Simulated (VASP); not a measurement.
# W (Fm-3m) in VASP: settings compared

Aim: see how the results for W move with the level of theory and the settings. Levels: PBE0, PBEsol-based global hybrid with 25 % exact exchange, B3LYP. Tasks: single point, relaxation of cell and atoms.

All numbers are computed with VASP 6.6.1; they aren't measurements. Logs are shortened: lines on timing, memory, paths and dates and some standing lists are left out, and cuts for length are marked.

### Step 1. The cell of the first run

Symmetry: Fm-3m, No. 225, cubic system. Conventional cell: a = 4.020 Å, b = 4.020 Å, c = 4.020 Å, α = 90.00°, β = 90.00°, γ = 90.00°. W (site symmetry m-3m) has 12 W at 2.84 Å within 3.7 Å.

This isn't the form of W at room conditions, which is bcc.

### Step 2. Single point, PBE0

POSCAR

```
W
1.0
    0.0000000000      2.0101275528      2.0101275528
    2.0101275528      0.0000000000      2.0101275528
    2.0101275528      2.0101275528      0.0000000000
W
1
Direct
    0.0000000000      0.0000000000      0.0000000000
```

INCAR.step1

```
  PREC = Accurate
  ENCUT = 520
  EDIFF = 1E-5
  ISMEAR = -1
  SIGMA = 0.05
  LREAL = F
  LASPH = T
  NELM = 60
  ALGO = Normal
  ISIF = 2
  LWAVE = T
  LCHARG = F
  NBANDS = 13
  GGA = PE
```

INCAR.step2

```
  PREC = Accurate
  ENCUT = 520
  EDIFF = 1E-6
  ISMEAR = -1
  SIGMA = 0.05
  LREAL = F
  LASPH = T
  NELM = 60
  ALGO = Normal
  ISIF = 2
  LWAVE = F
  LCHARG = F
  GGA = PE
  LHFCALC = T
  AEXX = 0.25
  PRECFOCK = Normal
  NBANDS = 13
  ISTART = 1
```

KPOINTS

```
regular mesh
0
Gamma
  6 6 6
```

Potentials or basis: VASP PAW PBE potentials, release 64 (W_sv).

On the command line:

```console
$ cat potpaw_PBE.64/W_sv/POTCAR > POTCAR
$ cp INCAR.step1 INCAR
$ mpirun -np 1 vasp_std > vasp.out
$ cp INCAR.step2 INCAR
$ mpirun -np 1 vasp_std > vasp.out
```

OUTCAR:

```text
PREC = Accurate
   ENCUT = 520
   EDIFF = 1E-6
   ISMEAR = -1
   LREAL = F
   LASPH = T
   NELM = 60
   ISIF = 2
   GGA = PE
   LHFCALC = T
   AEXX = 0.25
   PRECFOCK = Normal
   ISTART = 1

 ion  position               nearest neighbor table
   1  0.000  0.000  0.000-

  LATTYP: Found a face centered cubic cell.
 ALAT       =     4.0202551056

  Lattice vectors:

 A1 = (   0.0000000000,   2.0101275528,   2.0101275528)
 A2 = (   2.0101275528,   0.0000000000,   2.0101275528)
 A3 = (   2.0101275528,   2.0101275528,   0.0000000000)

Analysis of symmetry for initial positions (statically):
=====================================================================
 Subroutine PRICEL returns:
 Original cell was already a primitive cell.

 Routine SETGRP: Setting up the symmetry group for a
 face centered cubic supercell.

 Subroutine GETGRP returns: Found 48 space group operations
 (whereof 48 operations were pure point group operations)
 out of a pool of 48 trial point group operations.

The static configuration has the point symmetry O_h .

Analysis of symmetry for dynamics (positions and initial velocities):
=====================================================================
 Subroutine PRICEL returns:
 Original cell was already a primitive cell.

 Routine SETGRP: Setting up the symmetry group for a
 face centered cubic supercell.

 Subroutine GETGRP returns: Found 48 space group operations
 (whereof 48 operations were pure point group operations)
 out of a pool of 48 trial point group operations.

The dynamic configuration has the point symmetry O_h .

 Subroutine INISYM returns: Found 48 space group operations
 (whereof 48 operations are pure point group operations),
 and found     1 'primitive' translations

----------------------------------------------------------------------------------------

                                     Primitive cell

  volume of cell :      16.2443

  direct lattice vectors                    reciprocal lattice vectors
     0.000000000  2.010127553  2.010127553    -0.248740434  0.248740434  0.248740434
     2.010127553  0.000000000  2.010127553     0.248740434 -0.248740434  0.248740434
     2.010127553  2.010127553  0.000000000     0.248740434  0.248740434 -0.248740434

  length of vectors
     2.842749647  2.842749647  2.842749647     0.430831070  0.430831070  0.430831070

  position of ions in fractional coordinates (direct lattice)
     0.000000000  0.000000000  0.000000000

  ion indices of the primitive-cell ions
   primitive index   ion index
                 1           1

----------------------------------------------------------------------------------------

 KPOINTS: regular mesh

Automatic generation of k-mesh.
 Grid dimensions read from file:
 generate k-points for:    6    6    6

 Generating k-lattice:

  Cartesian coordinates                     Fractional coordinates (reciprocal lattice)
    -0.041456739  0.041456739  0.041456739     0.166666667  0.000000000  0.000000000
     0.041456739 -0.041456739  0.041456739     0.000000000  0.166666667  0.000000000
     0.041456739  0.041456739 -0.041456739     0.000000000  0.000000000  0.166666667

  Length of vectors
     0.071805178  0.071805178  0.071805178

  Shift w.r.t. Gamma in fractional coordinates (k-lattice)
     0.000000000  0.000000000  0.000000000

 Subroutine IBZKPT returns following result:
 ===========================================

 Found     16 irreducible k-points:

 Following reciprocal coordinates:
            Coordinates               Weight
  0.000000  0.000000  0.000000      1.000000
  0.166667  0.000000  0.000000      8.000000
  0.333333  0.000000  0.000000      8.000000
  0.500000  0.000000  0.000000      4.000000
  0.166667  0.166667  0.000000      6.000000
  0.333333  0.166667  0.000000     24.000000
[... 8 lines left out ...]
 -0.333333  0.333333  0.166667     24.000000
 -0.333333  0.500000  0.166667     12.000000
   k-points           NKPTS =     16   k-points in BZ     NKDIM =    216   number of bands    NBANDS=     13
   number of dos      NEDOS =    301   number of ions     NIONS =      1
   total plane-waves  NPLWV =  13824
   dimension x,y,z NGX =    24 NGY =   24 NGZ =   24
   dimension x,y,z NGXF=    48 NGYF=   48 NGZF=   48
   ions per type =               1
   NGX,Y,Z   is equivalent  to a cutoff of  14.04, 14.04, 14.04 a.u.
   NGXF,Y,Z  is equivalent  to a cutoff of  28.07, 28.07, 28.07 a.u.
 SYSTEM =  unknown system
   PREC   = accura    normal or accurate (medium, high low for compatibility)
   ISTART =      1    job   : 0-new  1-cont  2-samecut
   ICHARG =      0    charge: 1-file 2-atom 10-const
   ISPIN  =      1    spin polarized calculation?
   LNONCOLLINEAR =      F non collinear calculations
   LSORBIT =      F    spin-orbit coupling
   LASPH  =      T    aspherical Exc in radial PAW
   ENCUT  =  520.0 eV  38.22 Ry    6.18 a.u.   5.29  5.29  5.29*2*pi/ulx,y,z
   NELM   =     60;   NELMIN=  2; NELMDL=  0     # of ELM steps
   EDIFF  = 0.1E-05   stopping-criterion for ELM
   LREAL  =      F    real-space projection
   EDIFFG = 0.1E-04   stopping-criterion for IOM
   NSW    =      0    number of steps for IOM
   IBRION =     -1    ionic relax: 0-MD 1-quasi-New 2-CG
   NFREE  =      0    steps in history (QN), initial steepest desc. (CG)
   ISIF   =      2    stress and relaxation
   ISYM   =      3    0-nonsym 1-usesym 2-fastsym
   POTIM  = 0.5000    time-step for ionic-motion
   TEBEG  =    0.0;   TEEND  =   0.0 temperature during run
   PSTRESS=    0.0 pullay stress
   NELECT =      14.0000    total number of electrons
   NUPDOWN=      -1.0000    fix difference up-down
   EMIN   =  10.00;   EMAX   =-10.00  energy-range for DOS
   EFERMI =   0.00;   METHOD = LEGACY
   ISMEAR =    -1;   SIGMA  =   0.05  broadening in eV -4-tet -1-fermi 0-gaus
   EFERMI_NEDOS =   21; number of points for ismear=-14 and -15
   IALGO  =     38    algorithm
   IMIX   =      1    mixing-type and parameters
     AMIX     =   0.40;   BMIX     =  1.00
     AMIX_MAG =   1.60;   BMIX_MAG =  1.00
  volume/ion in A,a.u.               =      16.24       109.62
  Fermi-wavevector in a.u.,A,eV,Ry     =   1.557939  2.944079 33.023723  2.427175
  Thomas-Fermi vector in A             =   2.661517
   LORBIT       =      0    0 simple, 1 ext, 2 COOP (PROOUT), +10 PAW based schemes
   GGA     = PE    functional components
   LHFCALC =     T    Hartree Fock is set to
   PRECFOCK=normal    Normal, Fast or Accurate (Low or Medium for compatibility)
   ENCUT4O =  -1.0   cutoff for four orbital integrals eV
   NKREDX  =     1    reduce k-point grid by
   NKREDY  =     1    reduce k-point grid by
   NKREDZ  =     1    reduce k-point grid by
   AEXX    =    0.2500 exact exchange contribution
   HFSCREEN=    0.0000 screening length (either q_TF or 0.3 A-1)
   HFSCREENC=   0.0000 screening length for correlation (either q_TF or 0.3 A-1)
   ENCUTFOCK=  -1.0 apply spherical cutoff to Coloumb kernel
   IVDW    =     0    specifies the selected vdW correction
   LEPSILON=     F    determine dielectric tensor
   LRPA    =     F    only Hartree local field effects (RPA)
 non-spin polarized calculation
  energy-cutoff  :      520.00
  volume of cell :       16.24
 maximum number of plane-waves:       447
 NGX is ok and might be reduce to    24

 number of electron      14.0000001 magnetization

 Free energy of the ion-electron system (eV)
  ---------------------------------------------------
  ext. energy  EPLUGINS =         0.00000000
  ---------------------------------------------------
  free energy    TOTEN  =       -15.51329878 eV

  energy without entropy =      -15.51006949  energy(sigma->0) =      -15.51168414

 E-fermi :  10.3395     XC(G=0): -10.5827

 val. band max:       10.2191500597   @ k =   0.5000   0.3333   0.0000
 cond. band min:      10.9022494202   @ k =   0.3333   0.3333   0.0000
 fundamental gap:      0.6830993605
 Fermi energy:        10.3394803569

 k-point     1 :       0.0000    0.0000    0.0000
  band No.  band energies     occupation
      1     -67.7885      2.00000
      2     -29.8317      2.00000
      3     -29.8317      2.00000
      4     -29.8317      2.00000
      5      -0.2668      2.00000
      6       9.4140      2.00000
      7       9.4140      2.00000
      8       9.4140      2.00000
      9      14.1712      0.00000
     10      14.1712      0.00000
     11      24.4133      0.00000
     12      30.0634      0.00000
     13      30.0634      0.00000

 k-point     2 :       0.1667    0.0000    0.0000
  band No.  band energies     occupation
      1     -67.7556      2.00000
      2     -30.1984      2.00000
      3     -29.8773      2.00000
      4     -29.8773      2.00000
      5       1.0103      2.00000
      6       8.5241      2.00000
      7       9.9929      1.99805
      8       9.9929      1.99805
      9      13.7928      0.00000
     10      13.7928      0.00000
     11      26.1201      0.00000
     12      27.5358      0.00000
     13      32.3580      0.00000

 k-point     3 :       0.3333    0.0000    0.0000
  band No.  band energies     occupation
      1     -67.6892      2.00000
      2     -30.8864      2.00000
      3     -29.9648      2.00000
      4     -29.9648      2.00000
      5       3.1330      2.00000
      6       8.5315      2.00000
      7       9.8050      1.99995
      8       9.8050      1.99995
      9      15.1210      0.00000
     10      15.1210      0.00000
     11      23.5095      0.00000
     12      27.6780      0.00000
     13      34.2608      0.00000

 k-point     4 :       0.5000    0.0000    0.0000
  band No.  band energies     occupation
      1     -67.6557      2.00000
      2     -31.2125      2.00000
      3     -30.0073      2.00000
      4     -30.0073      2.00000
      5       3.4654      2.00000
      6       9.3859      2.00000
      7       9.3859      2.00000
      8      11.0077      0.00000
      9      16.7187      0.00000
     10      16.7187      0.00000
     11      22.3248      0.00000
     12      24.0387      0.00000
     13      30.8459      0.00000

 k-point     5 :       0.1667    0.1667    0.0000
  band No.  band energies     occupation
      1     -67.7448      2.00000
      2     -30.1868      2.00000
      3     -29.9574      2.00000
      4     -29.9574      2.00000
      5       1.4488      2.00000
      6       7.7915      2.00000
      7      11.2312      0.00000
      8      11.2312      0.00000
      9      12.1277      0.00000
     10      14.7341      0.00000
     11      27.6659      0.00000
     12      28.8551      0.00000
     13      30.9918      0.00000
[... 129 lines left out ...]
 k-point    14 :       0.5000    0.3333    0.1667
  band No.  band energies     occupation
      1     -67.6451      2.00000
      2     -30.8597      2.00000
      3     -30.3833      2.00000
      4     -30.1316      2.00000
      5       5.3912      2.00000
      6       6.5120      2.00000
      7       7.9471      2.00000
      8      13.4089      0.00000
      9      14.5054      0.00000
     10      18.4060      0.00000
     11      24.5198      0.00000
     12      27.5030      0.00000
     13      29.0653      0.00000

 k-point    15 :      -0.3333    0.3333    0.1667
  band No.  band energies     occupation
      1     -67.6228      2.00000
      2     -30.8957      2.00000
      3     -30.5501      2.00000
      4     -30.2072      2.00000
      5       6.2628      2.00000
      6       6.3717      2.00000
      7       8.0907      2.00000
      8      12.6863      0.00000
      9      16.0805      0.00000
     10      20.9021      0.00000
     11      20.9738      0.00000
     12      27.1800      0.00000
     13      28.2667      0.00000

 k-point    16 :      -0.3333    0.5000    0.1667
  band No.  band energies     occupation
      1     -67.6120      2.00000
      2     -30.9219      2.00000
      3     -30.5174      2.00000
      4     -30.3337      2.00000
      5       5.0666      2.00000
      6       5.9281      2.00000
      7       9.4957      2.00000
      8      13.7715      0.00000
      9      17.4221      0.00000
     10      20.9511      0.00000
     11      22.3503      0.00000
     12      23.3851      0.00000
     13      27.3833      0.00000

------------------------ aborting loop because EDIFF is reached ----------------------------------------

  FORCE on cell =-STRESS in cart. coord.  units (eV):
  Direction    XX          YY          ZZ          XY          YZ          ZX
  --------------------------------------------------------------------------------------
  -------------------------------------------------------------------------------------
  Total       -0.0654267     -0.0654267     -0.0654267     -0.0000000     -0.0000000      0.0000000
  in kB       -6.4530471     -6.4530471     -6.4530471     -0.0000000     -0.0000000      0.0000000
  external PRESSURE =      -6.4530471 kB  Pullay stress =       0.0000000 kB

 VOLUME and BASIS-vectors are now :
 -----------------------------------------------------------------------------
  energy-cutoff  :      520.00
  volume of cell :       16.24
      direct lattice vectors                 reciprocal lattice vectors
     0.000000000  2.010127553  2.010127553    -0.248740434  0.248740434  0.248740434
     2.010127553  0.000000000  2.010127553     0.248740434 -0.248740434  0.248740434
     2.010127553  2.010127553  0.000000000     0.248740434  0.248740434 -0.248740434

 POSITION                                       TOTAL-FORCE (eV/Angst)
 -----------------------------------------------------------------------------------
      0.00000      0.00000      0.00000         0.000000      0.000000      0.000000
 -----------------------------------------------------------------------------------
    total drift:                               -0.000000     -0.000000     -0.000000

  FREE ENERGIE OF THE ION-ELECTRON SYSTEM (eV)
  ---------------------------------------------------
  free  energy   TOTEN  =       -15.5132987843 eV

  energy  without entropy=      -15.5100694948  energy(sigma->0) =      -15.51168414
```

Run time: 14 min. Hardware: 1 thread of Intel Xeon Platinum 8259CL at 2.50GHz (Skylake/Cascade Lake), shared host; peak memory 0.15 GiB.

Results:

- Free energy: -15.5133 eV
- Pressure: -0.6 GPa
- Band gap on the k mesh: zero (bands 7 and 8 overlap by 4.36 eV)

Levels at points of the mesh, in eV from the Fermi level:
| k point | band 5 | band 6 | band 7 | band 8 | band 9 | band 10 |
| --- | --- | --- | --- | --- | --- | --- |
| (0.00, 0.00, 0.00) | -10.61 | -0.93 | -0.93 | -0.93 | 3.83 | 3.83 |
| (0.50, 0.00, 0.00) | -6.87 | -0.95 | -0.95 | 0.67 | 6.38 | 6.38 |
| (0.50, 0.50, 0.00) | -6.61 | -5.73 | 3.43 | 6.55 | 7.05 | 7.05 |

Caveat: the k points lie up to 0.45 Å⁻¹ apart, too coarse for converged energies and pressures of a metal; the PAW data sets were made with another functional, which shifts forces and pressure a little; spin-orbit coupling is left out, which moves the levels of the heavy elements.

### Step 3. Single point, PBE0

This run uses another cell than the first one, of 16.73 Å³/atom.

POSCAR

```
W
1.0
    0.0000000000      2.0300000000      2.0300000000
    2.0300000000      0.0000000000      2.0300000000
    2.0300000000      2.0300000000      0.0000000000
W
1
Direct
    0.0000000000      0.0000000000      0.0000000000
```

INCAR.step1

```
SYSTEM = W
  PREC = Accurate
  ENCUT = 520
  EDIFF = 1E-5
  ISMEAR = -1
  SIGMA = 0.05
  LREAL = .FALSE.
  LASPH = .TRUE.
  NELM = 80
  ALGO = Normal
  ISIF = 2
  LWAVE = .TRUE.
  LCHARG = .FALSE.
  NBANDS = 13
  GGA = PE
```

INCAR.step2

```
SYSTEM = W
  PREC = Accurate
  ENCUT = 520
  EDIFF = 1E-6
  ISMEAR = -1
  SIGMA = 0.05
  LREAL = .FALSE.
  LASPH = .TRUE.
  NELM = 80
  ALGO = Normal
  ISIF = 2
  LWAVE = .FALSE.
  LCHARG = .FALSE.
  GGA = PE
  LHFCALC = .TRUE.
  AEXX = 0.25
  PRECFOCK = Normal
  NBANDS = 13
  ISTART = 1
```

KPOINTS

```
regular mesh
0
G
  6 6 6
  0 0 0
```

Potentials or basis: VASP PAW PBE potentials, release 64 (W_sv).

On the command line:

```console
$ cat potpaw_PBE.64/W_sv/POTCAR > POTCAR
$ cp INCAR.step1 INCAR
$ mpirun -np 1 vasp_std > vasp.out
$ cp INCAR.step2 INCAR
$ mpirun -np 1 vasp_std > vasp.out
```

It took 27 min on 1 thread of Intel Xeon Platinum 8259CL at 2.50GHz (Skylake/Cascade Lake), shared host; peak memory 0.16 GiB.

It converged, with:

* Free energy: -15.4975 eV
* Pressure: -9.7 GPa
* Band gap on the k mesh: zero (bands 7 and 8 overlap by 4.14 eV)

Levels at points of the mesh, in eV from the Fermi level:
```tsv
k point	band 5	band 6	band 7	band 8	band 9	band 10
(0.00, 0.00, 0.00)	-10.39	-0.83	-0.83	-0.83	3.78	3.78
(0.50, 0.00, 0.00)	-6.65	-0.85	-0.85	0.63	6.22	6.22
(0.50, 0.50, 0.00)	-6.33	-5.47	3.31	6.38	6.85	6.85
```

Caveat: the k points lie up to 0.45 Å⁻¹ apart, too coarse for converged energies and pressures of a metal; the PAW data sets were made with another functional, which shifts forces and pressure a little; spin-orbit coupling is left out, which moves the levels of the heavy elements.

(Part 1 of 2 ends here.)

The gap in the log of VASP goes by the Fermi energy; the results here count the filled bands.